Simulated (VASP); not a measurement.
A run of VASP 6.6.1:

Contents of INCAR:

```
ALGO = Normal ; EDIFF = 1E-7
ENCUT = 520 ; GGA = PS
ISIF = 2 ; ISMEAR = 1
ISPIN = 2 ; IVDW = 13
LASPH = True ; LCHARG = False
LMAXMIX = 6 ; LORBIT = 11
LREAL = False ; LWAVE = False
MAGMOM = 7 0 ; NBANDS = 28
NELM = 150 ; PREC = Accurate
SIGMA = 0.025
```

The input KPOINTS:

```
k-points
0
Gamma
  8 8 8
```

Contents of POSCAR:

```
GdRh
1.0
    3.4350000000      0.0000000000      0.0000000000
    0.0000000000      3.4350000000      0.0000000000
    0.0000000000      0.0000000000      3.4350000000
Gd Rh
1 1
Direct
    0.0000000000      0.0000000000      0.0000000000
    0.5000000000      0.5000000000      0.5000000000
```

Potentials or basis: VASP PAW PBE potentials, release 64 (Gd, Rh_pv).

Run with:

```console
$ cat potpaw_PBE.64/Gd/POTCAR potpaw_PBE.64/Rh_pv/POTCAR > POTCAR
$ mpirun -np 1 vasp_std > vasp.out
```

Hardware: 1 thread of Intel(R) Xeon(R) Platinum 8488C (Sapphire Rapids) (shared host).

Q: How long does it take, and how much memory?

A: Wall time 8.1 min on 1 thread of Intel(R) Xeon(R) Platinum 8488C (Sapphire Rapids) (shared host), peak memory 0.23 GiB. Counts: scf iterations 123, k points 35.
